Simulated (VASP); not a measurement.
# AlGa2As3 (P3m1) in VASP: relaxation of cell and atoms with PBE

Aim: the relaxation of cell and atoms of AlGa2As3 with PBE.

Everything below comes from runs of VASP 6.6.1. Logs are shortened: lines on timing, memory, paths and dates and some standing lists are left out, and cuts for length are marked.

## 1. The cell of the first run

The structure is trigonal, space group P3m1 (No. 156). Conventional cell: a = 3.866 Å, b = 3.866 Å, c = 9.469 Å, α = 90.00°, β = 90.00°, γ = 120.00°. Within 3.1 Å of Al (site symmetry 3m) lie 4 As at 2.37 Å. Ga (site symmetry 3m) has 4 As at 2.37 Å within 3.1 Å. Within 3.1 Å of Ga (site symmetry 3m) lie 4 As at 2.37 Å. As (site symmetry 3m) has 3 Al at 2.37 Å and 1 Ga at 2.37 Å within 3.1 Å. Within 3.1 Å of As (site symmetry 3m) lie 4 Ga at 2.37 Å. As (site symmetry 3m) has 3 Ga at 2.37 Å and 1 Al at 2.37 Å within 3.1 Å.

## 2. Relaxation of cell and atoms, PBE

INCAR

```
PREC = Accurate ; ENCUT = 500
EDIFF = 1E-7 ; ISMEAR = -1
SIGMA = 0.02 ; LREAL = False
LASPH = True ; NELM = 120
ALGO = Normal ; ISIF = 3
LWAVE = False ; LCHARG = False
GGA = PE ; IBRION = 2
NSW = 80 ; EDIFFG = -0.005
GGA_COMPAT = False ; NELMIN = 4
```

KPOINTS

```
regular mesh
0
Gamma
  12 12 4
```

POSCAR

```
AlGa2As3
1.0
    3.8658935783      0.0000000000      0.0000000000
   -1.9329467891      3.3479620471      0.0000000000
    0.0000000000      0.0000000000      9.4694666667
Al Ga As
1 2 3
Direct
    0.0000000000      0.0000000000      0.0000000000
    0.6666666667      0.3333333333      0.6666666667
    0.3333333333      0.6666666667      0.3333333333
    0.6666666667      0.3333333333      0.9166666667
    0.3333333333      0.6666666667      0.5833333333
    0.0000000000      0.0000000000      0.2500000000
```

Potentials or basis: VASP PAW PBE potentials, release 64 (Al, Ga_d, As).

Run with:

```sh
$ cat potpaw_PBE.64/Al/POTCAR potpaw_PBE.64/Ga_d/POTCAR potpaw_PBE.64/As/POTCAR > POTCAR
$ mpirun -np 1 vasp_std > vasp.out
```

OUTCAR:

```text
PREC = Accurate
   ENCUT = 500
   EDIFF = 1E-7
   ISMEAR = -1
   LREAL = False
   LASPH = True
   NELM = 120
   ISIF = 3
   GGA = PE
   IBRION = 2
   NSW = 80
   EDIFFG = -0.005
   NELMIN = 4

 ion  position               nearest neighbor table
   1  0.000  0.000  0.000-   4 2.37   4 2.37   6 2.37   4 2.37
   2  0.667  0.333  0.667-   5 2.37   4 2.37   5 2.37   5 2.37
   3  0.333  0.667  0.333-   6 2.37   6 2.37   5 2.37   6 2.37
   4  0.667  0.333  0.917-   1 2.37   1 2.37   2 2.37   1 2.37
   5  0.333  0.667  0.583-   2 2.37   3 2.37   2 2.37   2 2.37
   6  0.000  0.000  0.250-   3 2.37   3 2.37   1 2.37   3 2.37

  LATTYP: Found a hexagonal cell.
 ALAT       =     3.8658935783
 C/A-ratio  =     2.4494897428

  Lattice vectors:

 A1 = (   3.8658935783,   0.0000000000,   0.0000000000)
 A2 = (  -1.9329467891,   3.3479620471,   0.0000000000)
 A3 = (   0.0000000000,   0.0000000000,   9.4694666667)

Analysis of symmetry for initial positions (statically):
=====================================================================
 Subroutine PRICEL returns:
 Original cell was already a primitive cell.

 Routine SETGRP: Setting up the symmetry group for a
 hexagonal supercell.

 Subroutine GETGRP returns: Found  6 space group operations
 (whereof  6 operations were pure point group operations)
 out of a pool of 24 trial point group operations.

The static configuration has the point symmetry C_3v.

Analysis of symmetry for dynamics (positions and initial velocities):
=====================================================================
 Subroutine PRICEL returns:
 Original cell was already a primitive cell.

 Routine SETGRP: Setting up the symmetry group for a
 hexagonal supercell.

 Subroutine GETGRP returns: Found  6 space group operations
 (whereof  6 operations were pure point group operations)
 out of a pool of 24 trial point group operations.

The dynamic configuration has the point symmetry C_3v.

 Subroutine INISYM returns: Found  6 space group operations
 (whereof  6 operations are pure point group operations),
 and found     1 'primitive' translations

----------------------------------------------------------------------------------------

                                     Primitive cell

  volume of cell :     122.5620

  direct lattice vectors                    reciprocal lattice vectors
     3.865893578  0.000000000  0.000000000     0.258672408  0.149344584  0.000000000
    -1.932946789  3.347962047  0.000000000     0.000000000  0.298689168  0.000000000
     0.000000000  0.000000000  9.469466667     0.000000000  0.000000000  0.105602568

  length of vectors
     3.865893578  3.865893578  9.469466667     0.298689168  0.298689168  0.105602568

  position of ions in fractional coordinates (direct lattice)
     0.000000000  0.000000000  0.000000000
     0.666666667  0.333333333  0.666666667
     0.333333333  0.666666667  0.333333333
     0.666666667  0.333333333  0.916666667
     0.333333333  0.666666667  0.583333333
     0.000000000  0.000000000  0.250000000

  ion indices of the primitive-cell ions
   primitive index   ion index
                 1           1
                 2           2
                 3           3
                 4           4
                 5           5
                 6           6

----------------------------------------------------------------------------------------

 KPOINTS: regular mesh

Automatic generation of k-mesh.
 Grid dimensions read from file:
 generate k-points for:   12   12    4

 Generating k-lattice:

  Cartesian coordinates                     Fractional coordinates (reciprocal lattice)
     0.021556034  0.012445382  0.000000000     0.083333333 -0.000000000  0.000000000
     0.000000000  0.024890764  0.000000000     0.000000000  0.083333333  0.000000000
     0.000000000  0.000000000  0.026400642     0.000000000  0.000000000  0.250000000

  Length of vectors
     0.024890764  0.024890764  0.026400642

  Shift w.r.t. Gamma in fractional coordinates (k-lattice)
     0.000000000  0.000000000  0.000000000

 Subroutine IBZKPT returns following result:
 ===========================================

 Found     69 irreducible k-points:

 Following reciprocal coordinates:
            Coordinates               Weight
  0.000000  0.000000  0.000000      1.000000
  0.083333  0.000000  0.000000      6.000000
  0.166667  0.000000  0.000000      6.000000
  0.250000  0.000000  0.000000      6.000000
  0.333333  0.000000  0.000000      6.000000
  0.416667  0.000000  0.000000      6.000000
[... 16 lines left out ...]
  0.166667  0.000000  0.250000      6.000000
  0.000000  0.166667  0.250000      6.000000
 [... further k-points ...]
   k-points           NKPTS =     69   k-points in BZ     NKDIM =     69   number of bands    NBANDS=     26
   number of dos      NEDOS =    301   number of ions     NIONS =      6
   total plane-waves  NPLWV =  54880
   dimension x,y,z NGX =    28 NGY =   28 NGZ =   70
   dimension x,y,z NGXF=    56 NGYF=   56 NGZF=  140
   ions per type =               1   2   3
   NGX,Y,Z   is equivalent  to a cutoff of  12.04, 12.04, 12.29 a.u.
   NGXF,Y,Z  is equivalent  to a cutoff of  24.08, 24.08, 24.58 a.u.
 SYSTEM =  unknown system
   PREC   = accura    normal or accurate (medium, high low for compatibility)
   ISTART =      0    job   : 0-new  1-cont  2-samecut
   ICHARG =      2    charge: 1-file 2-atom 10-const
   ISPIN  =      1    spin polarized calculation?
   LNONCOLLINEAR =      F non collinear calculations
   LSORBIT =      F    spin-orbit coupling
   LASPH  =      T    aspherical Exc in radial PAW
   ENCUT  =  500.0 eV  36.75 Ry    6.06 a.u.   7.05  7.05 17.27*2*pi/ulx,y,z
   NELM   =    120;   NELMIN=  4; NELMDL= -5     # of ELM steps
   EDIFF  = 0.1E-06   stopping-criterion for ELM
   LREAL  =      F    real-space projection
   EDIFFG = -.5E-02   stopping-criterion for IOM
   NSW    =     80    number of steps for IOM
   IBRION =      2    ionic relax: 0-MD 1-quasi-New 2-CG
   NFREE  =      1    steps in history (QN), initial steepest desc. (CG)
   ISIF   =      3    stress and relaxation
   ISYM   =      2    0-nonsym 1-usesym 2-fastsym
   POTIM  = 0.5000    time-step for ionic-motion
   TEBEG  =    0.0;   TEEND  =   0.0 temperature during run
   PSTRESS=    0.0 pullay stress
   NELECT =      44.0000    total number of electrons
   NUPDOWN=      -1.0000    fix difference up-down
   EMIN   =  10.00;   EMAX   =-10.00  energy-range for DOS
   EFERMI =   0.00;   METHOD = LEGACY
   ISMEAR =    -1;   SIGMA  =   0.02  broadening in eV -4-tet -1-fermi 0-gaus
   EFERMI_NEDOS =   21; number of points for ismear=-14 and -15
   IALGO  =     38    algorithm
   IMIX   =      4    mixing-type and parameters
     AMIX     =   0.40;   BMIX     =  1.00
     AMIX_MAG =   1.60;   BMIX_MAG =  1.00
  volume/ion in A,a.u.               =      20.43       137.85
  Fermi-wavevector in a.u.,A,eV,Ry     =   1.163520  2.198733 18.419269  1.353778
  Thomas-Fermi vector in A             =   2.300068
   LORBIT       =      0    0 simple, 1 ext, 2 COOP (PROOUT), +10 PAW based schemes
   GGA     = PE    functional components
   LHFCALC =     F    Hartree Fock is set to
   AEXX    =    0.0000 exact exchange contribution
   IVDW    =     0    specifies the selected vdW correction
   LEPSILON=     F    determine dielectric tensor
   LRPA    =     F    only Hartree local field effects (RPA)
 conjugate gradient relaxation of ions
 non-spin polarized calculation
  energy-cutoff  :      500.00
  volume of cell :      122.56
 maximum number of plane-waves:      3136
   NGX = 15   NGY = 15   NGZ = 35

--------------------------------------- Ionic step        1  -------------------------------------------

 number of electron      43.9999980 magnetization

 Free energy of the ion-electron system (eV)
  ---------------------------------------------------
  ext. energy  EPLUGINS =         0.00000000
  ---------------------------------------------------
  free energy    TOTEN  =       -25.22920367 eV

  energy without entropy =      -25.22920367  energy(sigma->0) =      -25.22920367

 E-fermi :   5.3011     XC(G=0):  -9.8515

 val. band max:        4.9153223341   @ k =   0.0000   0.0000   0.0000
 cond. band min:       6.1191538560   @ k =   0.5000   0.0000   0.0000
 fundamental gap:      1.2038315219
 Fermi energy:         5.3011095502

 k-point     1 :       0.0000    0.0000    0.0000
  band No.  band energies     occupation
      1     -10.0590      2.00000
      2      -9.9971      2.00000
      3      -9.9571      2.00000
      4      -9.9571      2.00000
      5      -9.9429      2.00000
      6      -9.9429      2.00000
[... 685 lines left out ...]
     25       7.9902      0.00000
     26       9.0784      0.00000

 [... further k-points ...]

------------------------ aborting loop because EDIFF is reached ----------------------------------------

  FORCE on cell =-STRESS in cart. coord.  units (eV):
  Direction    XX          YY          ZZ          XY          YZ          ZX
  --------------------------------------------------------------------------------------
  -------------------------------------------------------------------------------------
  Total        9.9888210      9.9888210     10.0304069      0.0000000      0.0000000      0.0000000
  in kB      130.5776579    130.5776579    131.1212843      0.0000000      0.0000000      0.0000000
  external PRESSURE =     130.7588667 kB  Pullay stress =       0.0000000 kB
[... 101 lines left out ...]
  FREE ENERGIE OF THE ION-ELECTRON SYSTEM (eV)
  ---------------------------------------------------
  free  energy   TOTEN  =       -25.9257666649 eV

  energy  without entropy=      -25.9257666580  energy(sigma->0) =      -25.92576666

[... ionic steps 4 to 7 ...]

--------------------------------------- Ionic step        8  -------------------------------------------

 number of electron      43.9999994 magnetization

------------------------ aborting loop because EDIFF is reached ----------------------------------------

  FORCE on cell =-STRESS in cart. coord.  units (eV):
  Direction    XX          YY          ZZ          XY          YZ          ZX
  --------------------------------------------------------------------------------------
  -------------------------------------------------------------------------------------
  Total       -0.0123919     -0.0123919     -0.0164173     -0.0000000      0.0000000      0.0000000
  in kB       -0.1397018     -0.1397018     -0.1850828     -0.0000000      0.0000000      0.0000000
  external PRESSURE =      -0.1548288 kB  Pullay stress =       0.0000000 kB
[... 65 lines left out ...]
  energy  without entropy=      -25.9261448192  energy(sigma->0) =      -25.92614482

--------------------------------------- Ionic step       10  -------------------------------------------

 number of electron      43.9999994 magnetization

 Free energy of the ion-electron system (eV)
  ---------------------------------------------------
  ext. energy  EPLUGINS =         0.00000000
  ---------------------------------------------------
  free energy    TOTEN  =       -25.92614735 eV

  energy without entropy =      -25.92614734  energy(sigma->0) =      -25.92614735

 E-fermi :   3.7956     XC(G=0):  -9.2104

 val. band max:        3.5248505515   @ k =   0.0000   0.0000   0.0000
 cond. band min:       4.0476590554   @ k =   0.0000   0.0000   0.0000
 fundamental gap:      0.5228085039
 Fermi energy:         3.7955959912

 k-point     1 :       0.0000    0.0000    0.0000
  band No.  band energies     occupation
      1     -11.1377      2.00000
      2     -11.1035      2.00000
      3     -11.0853      2.00000
      4     -11.0853      2.00000
      5     -11.0729      2.00000
      6     -11.0729      2.00000
[... 685 lines left out ...]
     25       6.3172      0.00000
     26       7.1847      0.00000

 [... further k-points ...]

------------------------ aborting loop because EDIFF is reached ----------------------------------------

  FORCE on cell =-STRESS in cart. coord.  units (eV):
  Direction    XX          YY          ZZ          XY          YZ          ZX
  --------------------------------------------------------------------------------------
  -------------------------------------------------------------------------------------
  Total        0.0101914      0.0101914      0.0097523      0.0000000     -0.0000000      0.0000000
  in kB        0.1149300      0.1149300      0.1099786      0.0000000     -0.0000000      0.0000000
  external PRESSURE =       0.1132796 kB  Pullay stress =       0.0000000 kB
[... 21 lines left out ...]
  FREE ENERGIE OF THE ION-ELECTRON SYSTEM (eV)
  ---------------------------------------------------
  free  energy   TOTEN  =       -25.9261473515 eV

  energy  without entropy=      -25.9261473448  energy(sigma->0) =      -25.92614735

 reached required accuracy - stopping structural energy minimisation
```

It took 22 min on 1 thread of Oxide Virtual Turin-like, shared host; peak memory 0.34 GiB.

Results:

- Free energy: -25.9261 eV
- Relaxed volume: 23.68 Å³/atom
- Relaxed cell: a = 4.061 Å, b = 4.061 Å, c = 9.946 Å, α = 90.00°, β = 90.00°, γ = 120.00°
- Space group after relaxing (to 0.1 Å): P3m1 (No. 156)
- Energy gained by relaxing: 116.2 meV/atom
- Ionic steps: 10
- Pressure after relaxing: 0.0 GPa
- Largest force after relaxing: 0.003 eV/Å
- Band gap on the k mesh: 0.52 eV

Forces on the atoms (eV/Å):
```
Al   0.000  0.000  0.001
Ga   0.000  0.000  0.003
Ga   0.000  0.000 -0.003
As   0.000  0.000 -0.002
As   0.000  0.000  0.001
As   0.000  0.000  0.000
```

The path:
| step | energy change (eV) | largest force (eV/Å) | pressure (GPa) | volume (Å³) |
| --- | --- | --- | --- | --- |
| 1 | 0.0000 | 0.1097 | 13.08 | 122.56 |
| 2 | -0.5107 | 0.0553 | -4.38 | 154.58 |
| 3 | -0.6966 | 0.0601 | 0.01 | 142.05 |
| 4 | -0.6964 | 0.0598 | -0.17 | 142.46 |
| 5 | -0.6968 | 0.0289 | 0.05 | 141.98 |
| 6 | -0.6968 | 0.0289 | 0.04 | 141.98 |
| 7 | -0.6969 | 0.0145 | 0.02 | 142.05 |
| 8 | -0.6969 | 0.0152 | -0.02 | 142.12 |
| 9 | -0.6969 | 0.0057 | 0.00 | 142.08 |
| 10 | -0.6969 | 0.0031 | 0.01 | 142.07 |

Final structure:
```cif
data_structure
_symmetry_space_group_name_H-M 'P 1'
_symmetry_Int_Tables_number 1
_cell_length_a 4.0614
_cell_length_b 4.0614
_cell_length_c 9.9455
_cell_angle_alpha 90.000
_cell_angle_beta 90.000
_cell_angle_gamma 120.000
_cell_volume 142.07
loop_
_atom_site_label
_atom_site_type_symbol
_atom_site_fract_x
_atom_site_fract_y
_atom_site_fract_z
_atom_site_occupancy
Al1 Al 0.00000 0.00000 0.99951 1
Ga1 Ga 0.66667 0.33333 0.66686 1
Ga2 Ga 0.33333 0.66667 0.33339 1
As1 As 0.66667 0.33333 0.91768 1
As2 As 0.33333 0.66667 0.58331 1
As3 As 0.00000 0.00000 0.24925 1
```

Levels at points of the mesh, in eV from the valence-band top:
```csv
k point,band 19,band 20,band 21,band 22,band 23,band 24,band 25,band 26
"(0.00, 0.00, 0.00)",-0.73,-0.03,0.00,0.00,0.52,1.21,1.84,3.86
"(0.50, 0.00, 0.00)",-2.38,-2.28,-1.48,-1.41,1.50,1.80,2.34,2.60
"(0.00, 0.00, 0.50)",-0.43,-0.43,-0.23,-0.23,1.10,1.55,2.18,4.29
"(0.50, 0.00, 0.50)",-2.14,-2.09,-1.00,-1.00,1.16,1.89,2.05,3.39
```

Caveat: the volume moved by over 15 % at a fixed basis, so the end points are rough; semilocal functionals underestimate gaps, and a narrow one can read as zero.
